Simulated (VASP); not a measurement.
# Cr3N (Pm-3m) in VASP: notebook, part 2 of 2

VASP 6.6.1. Earlier steps stand in the parts before.

**5. Relaxation of cell and atoms, PBE**

Input file INCAR:

```
PREC     = Accurate       # precision mode
ENCUT    = 600            # plane-wave cutoff, eV
EDIFF    = 1E-6           # SCF threshold, eV
ISMEAR   = 0              # smearing method
SIGMA    = 0.1            # smearing width, eV
LREAL    = F              # projectors in reciprocal space
LASPH    = T              # aspherical terms in the spheres
NELM     = 80             # most SCF steps
ALGO     = Normal         # electronic algorithm
ISIF     = 3              # what is computed and relaxed
LWAVE    = F              # write WAVECAR
LCHARG   = F              # write CHGCAR
GGA      = PE             # functional
IBRION   = 2              # ionic algorithm
NSW      = 100            # ionic steps
EDIFFG   = -0.01          # ionic threshold
```

Input file KPOINTS:

```
regular mesh
0
Gamma
  14 14 14
```

Input file POSCAR:

```
Cr3N
1.0
    3.4308364688      0.0000000000      0.0000000000
    0.0000000000      3.4308364688      0.0000000000
    0.0000000000      0.0000000000      3.4308364688
Cr N
3 1
Direct
    0.0000000000      0.5000000000      0.5000000000
    0.5000000000      0.0000000000      0.5000000000
    0.5000000000      0.5000000000      0.0000000000
    0.0000000000      0.0000000000      0.0000000000
```

The run is started by

```
> cat potpaw_PBE.64/Cr_pv/POTCAR potpaw_PBE.64/N/POTCAR > POTCAR
> mpirun -np 1 vasp_std > vasp.out
```

It took 97 s on 1 thread of Intel Xeon 6975P-C (Granite Rapids), shared host; peak memory 0.24 GiB.

It converged, with:

```
Free energy                            : -33.5006 eV
Relaxed volume                         : 10.08 Å³/atom
Relaxed cell                           : a = 3.429 Å, b = 3.429 Å, c = 3.429 Å, α = 90.00°, β = 90.00°, γ = 90.00°
Space group after relaxing (to 0.05 Å) : Pm-3m (No. 221)
Energy gained by relaxing              : 0.0 meV/atom
Ionic steps                            : 3
Pressure after relaxing                : 0.0 GPa
```

Step by step:
```csv
step,energy change (eV),largest force (eV/Å),pressure (GPa),volume (Å³)
1,0.0000,0.0000,-0.41,40.38
2,0.0000,0.0000,0.42,40.23
3,-0.0001,0.0000,0.02,40.30
```

Final structure:
```
Cr N
1.0
     3.42862    0.00000    0.00000
     0.00000    3.42862    0.00000
     0.00000    0.00000    3.42862
Cr N
3 1
Direct
  0.00000 0.50000 0.50000
  0.50000 0.00000 0.50000
  0.50000 0.50000 0.00000
  0.00000 0.00000 0.00000
```

Levels at points of the mesh, in eV from the Fermi level:
| k point | band 18 | band 19 | band 20 | band 21 | band 22 | band 23 | band 24 |
| --- | --- | --- | --- | --- | --- | --- | --- |
| (0.00, 0.00, 0.00) | -3.64 | -3.64 | -0.76 | 0.30 | 0.30 | 0.30 | 1.64 |
| (0.50, 0.00, 0.00) | -1.23 | -1.18 | -0.46 | -0.20 | -0.20 | -0.18 | 0.78 |
| (0.50, 0.50, 0.00) | -1.07 | -1.07 | -0.14 | -0.14 | -0.03 | 0.16 | 0.87 |
| (0.50, 0.50, 0.50) | -1.34 | -1.34 | -0.94 | 0.19 | 0.19 | 0.19 | 0.82 |

Caveat: the run has no spin polarisation.

**6. Relaxation of cell and atoms, PBE, collinear spin, ferromagnetic start**

This run uses another cell than the first one, of 10.59 Å³/atom, 1.049 times its volume.

Input file INCAR:

```
SYSTEM = Cr3N
PREC = Accurate
ENCUT = 600
EDIFF = 1E-6
ISMEAR = 0
SIGMA = 0.1
LREAL = .False.
LASPH = .True.
NELM = 150
ALGO = Normal
ISIF = 3
LWAVE = .False.
LCHARG = .False.
ISPIN = 2
MAGMOM = 3 3 3 0
LORBIT = 11
LMAXMIX = 4
GGA = PE
IBRION = 2
NSW = 90
EDIFFG = -0.04
```

Input file KPOINTS:

```
Automatic mesh
0
Gamma
  6 6 6
  0 0 0
```

Input file POSCAR:

```
Cr3N
1.0
    3.4857133500      0.0000000000      0.0000000000
    0.0000000000      3.4857133500      0.0000000000
    0.0000000000      0.0000000000      3.4857133500
Cr N
3 1
Direct
    0.0000000000      0.5000000000      0.5000000000
    0.5000000000      0.0000000000      0.5000000000
    0.5000000000      0.5000000000      0.0000000000
    0.0000000000      0.0000000000      0.0000000000
```

Potentials or basis: VASP PAW PBE potentials, release 64 (Cr_pv, N).

The run is started by

```
> cat potpaw_PBE.64/Cr_pv/POTCAR potpaw_PBE.64/N/POTCAR > POTCAR
> mpirun -np 1 vasp_std > vasp.out
```

OUTCAR:

```text
SYSTEM = Cr3N
   PREC = Accurate
   ENCUT = 600
   EDIFF = 1E-6
   ISMEAR = 0
   LREAL = .False.
   LASPH = .True.
   NELM = 150
   ISIF = 3
   ISPIN = 2
   LORBIT = 11
   GGA = PE
   IBRION = 2
   NSW = 90
   EDIFFG = -0.04

 ion  position               nearest neighbor table
   1  0.000  0.500  0.500-   2 2.46   3 2.46   4 2.46   3 2.46   4 2.46   2 2.46   4 2.46   4 2.46
                             2 2.46   3 2.46   3 2.46   2 2.46
   2  0.500  0.000  0.500-   1 2.46   3 2.46   4 2.46   3 2.46   4 2.46   1 2.46   3 2.46   3 2.46
                             1 2.46   4 2.46   4 2.46   1 2.46
   3  0.500  0.500  0.000-   1 2.46   2 2.46   4 2.46   1 2.46   2 2.46   2 2.46   4 2.46   2 2.46
                             1 2.46   4 2.46   1 2.46   4 2.46
   4  0.000  0.000  0.000-   1 2.46   2 2.46   3 2.46   1 2.46   2 2.46   1 2.46   3 2.46   1 2.46
                             2 2.46   3 2.46   2 2.46   3 2.46

  LATTYP: Found a simple cubic cell.
 ALAT       =     3.4857133500

  Lattice vectors:

 A1 = (   3.4857133500,   0.0000000000,   0.0000000000)
 A2 = (   0.0000000000,   3.4857133500,   0.0000000000)
 A3 = (   0.0000000000,   0.0000000000,   3.4857133500)

Analysis of symmetry for initial positions (statically):
=====================================================================
 Subroutine PRICEL returns:
 Original cell was already a primitive cell.

 Routine SETGRP: Setting up the symmetry group for a
 simple cubic supercell.

 Subroutine GETGRP returns: Found 48 space group operations
 (whereof 48 operations were pure point group operations)
 out of a pool of 48 trial point group operations.

The static configuration has the point symmetry O_h .

Analysis of symmetry for dynamics (positions and initial velocities):
=====================================================================
 Subroutine PRICEL returns:
 Original cell was already a primitive cell.

 Routine SETGRP: Setting up the symmetry group for a
 simple cubic supercell.

 Subroutine GETGRP returns: Found 48 space group operations
 (whereof 48 operations were pure point group operations)
 out of a pool of 48 trial point group operations.
[... 155 lines left out ...]

 number of electron      41.0000013 magnetization       0.0051751

 number of electron      41.0000013 magnetization      -0.0001709

 Free energy of the ion-electron system (eV)
  ---------------------------------------------------
  ext. energy  EPLUGINS =         0.00000000
  ---------------------------------------------------
  free energy    TOTEN  =       -33.43216896 eV

  energy without entropy =      -33.40357787  energy(sigma->0) =      -33.41787341

------------------------ aborting loop because EDIFF is reached ----------------------------------------

  FORCE on cell =-STRESS in cart. coord.  units (eV):
  Direction    XX          YY          ZZ          XY          YZ          ZX
  --------------------------------------------------------------------------------------
  -------------------------------------------------------------------------------------
  Total       -2.5621215     -2.5621215     -2.5621215     -0.0000000      0.0000000     -0.0000000
  in kB      -96.9248852    -96.9248852    -96.9248852     -0.0000000      0.0000000     -0.0000000
  external PRESSURE =     -96.9248852 kB  Pullay stress =       0.0000000 kB
[... 63 lines left out ...]
--------------------------------------- Ionic step        3  -------------------------------------------

 number of electron      41.0000039 magnetization       0.0000021

 Free energy of the ion-electron system (eV)
  ---------------------------------------------------
  ext. energy  EPLUGINS =         0.00000000
  ---------------------------------------------------
  free energy    TOTEN  =       -33.49620502 eV

  energy without entropy =      -33.46439959  energy(sigma->0) =      -33.48030230

 E-fermi :  11.4535     XC(G=0): -13.6304

 val. band max:       11.4413330437   @ k =   0.1667   0.1667   0.0000
 cond. band min:      11.4597949314   @ k =   0.3333   0.3333   0.1667
 fundamental gap:      0.0184618877
 Fermi energy:        11.4534904841

 spin component 1

 k-point     1 :       0.0000    0.0000    0.0000
  band No.  band energies     occupation
      1     -32.3330      1.00000
      2     -32.3330      1.00000
      3     -32.3330      1.00000
      4     -31.7520      1.00000
      5     -31.7520      1.00000
      6     -31.7520      1.00000
[... 629 lines left out ...]
     28      13.9307      0.00000
     29      13.9307      0.00000
 Fermi energy:        11.4534904841

 spin component 2

 k-point     1 :       0.0000    0.0000    0.0000
  band No.  band energies     occupation
      1     -32.3330      1.00000
      2     -32.3330      1.00000
      3     -32.3330      1.00000
      4     -31.7520      1.00000
      5     -31.7520      1.00000
      6     -31.7520      1.00000
[... 660 lines left out ...]
  FREE ENERGIE OF THE ION-ELECTRON SYSTEM (eV)
  ---------------------------------------------------
  free  energy   TOTEN  =       -33.4962050153 eV

  energy  without entropy=      -33.4643995943  energy(sigma->0) =      -33.48030230

 reached required accuracy - stopping structural energy minimisation

 total charge

# of ion       s       p       d       tot
------------------------------------------
    1        0.378   6.327   4.411  11.116
    2        0.378   6.327   4.411  11.116
    3        0.378   6.327   4.411  11.116
    4        1.295   2.185   0.000   3.480
--------------------------------------------------
tot          2.429  21.166  13.233  36.829

 magnetization (x)

# of ion       s       p       d       tot
------------------------------------------
    1        0.000   0.000   0.000   0.000
    2        0.000   0.000   0.000   0.000
    3        0.000   0.000   0.000   0.000
    4        0.000  -0.000   0.000   0.000
--------------------------------------------------
tot          0.000   0.000   0.000   0.000
```

CONTCAR:

```text
Cr3N
   1.00000000000000
     3.4288399551463606   -0.0000000000000000   -0.0000000000000000
    -0.0000000000000000    3.4288399551463606   -0.0000000000000000
     0.0000000000000000    0.0000000000000000    3.4288399551463606
  Cr              N
     3     1
Direct
     0.0000000000000000    0.5000000000000000    0.5000000000000000
     0.5000000000000000    0.0000000000000000    0.5000000000000000
     0.5000000000000000    0.5000000000000000    0.0000000000000000
     0.0000000000000000    0.0000000000000000    0.0000000000000000

  0.00000000E+00  0.00000000E+00  0.00000000E+00
  0.00000000E+00  0.00000000E+00  0.00000000E+00
  0.00000000E+00  0.00000000E+00  0.00000000E+00
  0.00000000E+00  0.00000000E+00  0.00000000E+00
```

It took 66 s on 1 thread of Intel Xeon 6975P-C (Granite Rapids), shared host; peak memory 0.2 GiB.

Results:

```yaml
Free_energy: -33.4962 eV
Relaxed_volume: 10.08 Å³/atom
Relaxed_cell: a = 3.429 Å, b = 3.429 Å, c = 3.429 Å, α = 90.00°, β = 90.00°, γ = 90.00°
Space_group_after_relaxing_to_0.05_Å: Pm-3m (No. 221)
Energy_gained_by_relaxing: 16.0 meV/atom
Ionic_steps: 3
Pressure_after_relaxing: -0.1 GPa
Net_moment: 0.00 μB per cell
Valence_electrons_inside_the_program's_atomic_spheres: Cr 11.12; N 3.48
```

Step by step:
```csv
step,energy change (eV),largest force (eV/Å),pressure (GPa),volume (Å³)
1,0.0000,0.0000,-9.69,42.35
2,-0.0090,0.0000,10.62,38.55
3,-0.0640,0.0000,-0.08,40.31
```

Final structure:
```xyz
4
Lattice="3.4288 0.0000 0.0000 0.0000 3.4288 0.0000 0.0000 0.0000 3.4288" Properties=species:S:1:pos:R:3 pbc="T T T"
Cr    0.0000    1.7144    1.7144
Cr    1.7144    0.0000    1.7144
Cr    1.7144    1.7144    0.0000
N     0.0000    0.0000    0.0000
```

Caveat: the starting moments collapsed, and a magnetic state may lie lower. With open d or f shells a metallic result of PBE can be an artefact of self-interaction; +U or a hybrid may open a gap.
